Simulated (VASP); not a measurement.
Wanted: the native input for a VASP 6.6.1 run.

```yaml
Task: single point
Functional: revPBE
Potentials_or_basis: VASP PAW PBE potentials, release 64 (Ga_d)
Cutoff: 500 eV
k_mesh: 4 × 4 × 4
Occupations: fermi-dirac, width 0.1 eV
Spin: no spin polarisation
Dipole_correction: no
Further_INCAR_settings: ALGO = Normal; EDIFF = 1e-06; NBANDS = 34
```

The structure of Ga lies in POSCAR:

```
Ga
1.0
    2.3354746873     -3.9090875273      0.0000000000
    2.3354746873      3.9090875273      0.0000000000
    0.0000000000      0.0000000000      4.5855970159
Ga
4
Direct
    0.8439416658      0.1560583342      0.0826813058
    0.6560583342      0.3439416658      0.5826813058
    0.1560583342      0.8439416658      0.9173186942
    0.3439416658      0.6560583342      0.4173186942
```

These files were run (other wordings do the same):

INCAR

```
SYSTEM = Ga
PREC = Accurate
ENCUT = 500
EDIFF = 1E-6
ISMEAR = -1
SIGMA = 0.1
LREAL = .FALSE.
LASPH = .TRUE.
NELM = 120
ALGO = Normal
ISIF = 2
LWAVE = .FALSE.
LCHARG = .FALSE.
GGA = RE
NBANDS = 34
GGA_COMPAT = .FALSE.
```

KPOINTS

```
regular mesh
0
G
  4 4 4
  0 0 0
```

Potentials or basis: VASP PAW PBE potentials, release 64 (Ga_d).

Run with:

```sh
$ cat potpaw_PBE.64/Ga_d/POTCAR > POTCAR
$ mpirun -np 1 vasp_std > vasp.out
```

Results of the run:

The pressure is 0.0 GPa, the largest force is 0.144 eV/Å and the band gap on the k mesh is zero (bands 26 and 27 overlap by 1.31 eV).

Caveat: the k points lie up to 0.39 Å⁻¹ apart, too coarse for converged energies and pressures of a metal; the PAW data sets were made with another functional, which shifts forces and pressure a little.

Run time: 40 s on 1 thread of Intel Xeon 8481C (shared host), peak memory 0.21 GiB.
